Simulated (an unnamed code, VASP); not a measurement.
# One calculation of SnO2, two programs

```
CELL_PARAMETERS angstrom
4.72127 0.00000 0.00000
0.00000 4.72425 0.00000
0.00000 0.00000 3.19002
ATOMIC_POSITIONS crystal
Sn 0.50000 0.50000 0.50000
Sn 0.00000 0.00000 0.00000
O 0.28310 0.28412 0.90596
O 0.80557 0.19343 0.50000
O 0.19443 0.80657 0.50000
O 0.69443 0.69343 0.00000
```

Alike in both runs: task single point; functional LDA; k mesh 6 × 6 × 8; occupations gaussian, width 0.05 eV; no spin polarisation.

|  | VASP | unnamed code |
| --- | --- | --- |
| version | VASP 6.6.1 | unnamed code |
| potentials or method | VASP PAW LDA potentials, release 64 (Sn_d, O) | scalar-relativistic, plane waves, PAW |
| plane-wave cutoff (eV) | 520 | 420 |
| valence electrons in the cell | 52 | 52 |

The unnamed code gave:

```
gap on the k mesh at the Fermi level (eV)                     : 0.97
least direct gap on the mesh (eV)                             : 0.97
pressure (GPa)                                                : 2.8
traceless stress, the component that is largest in VASP (GPa) : 3.91
rms of the force components (eV/Å)                            : 0.945
```

Question: What did VASP give for the same quantities?

Answer: gap on the k mesh at the Fermi level (eV): 1.00; least direct gap on the mesh (eV): 1.00; pressure (GPa): 3.9; traceless stress, the component that is largest in VASP (GPa): 3.93; rms of the force components (eV/Å): 0.961.

LDA's correlation is that of Perdew and Zunger in VASP and of Perdew and Wang (1992) in the unnamed code. Atom by atom the forces differ by 0.022 eV/Å (rms over components).

How long it took:

- unnamed code: 8.7 s of wall time on 2 threads of an AMD EPYC 9R45 (Zen 5), started by `dft run input.yaml --threads 2 --pin off --max-ram 5120MiB --backend cpu --events-out ev --progress --plain --runs-dir out`.

Each time is that of a single run on a host shared with other jobs, which can slow it. A run may also have computed things that aren't shown. The unnamed code was a development build.
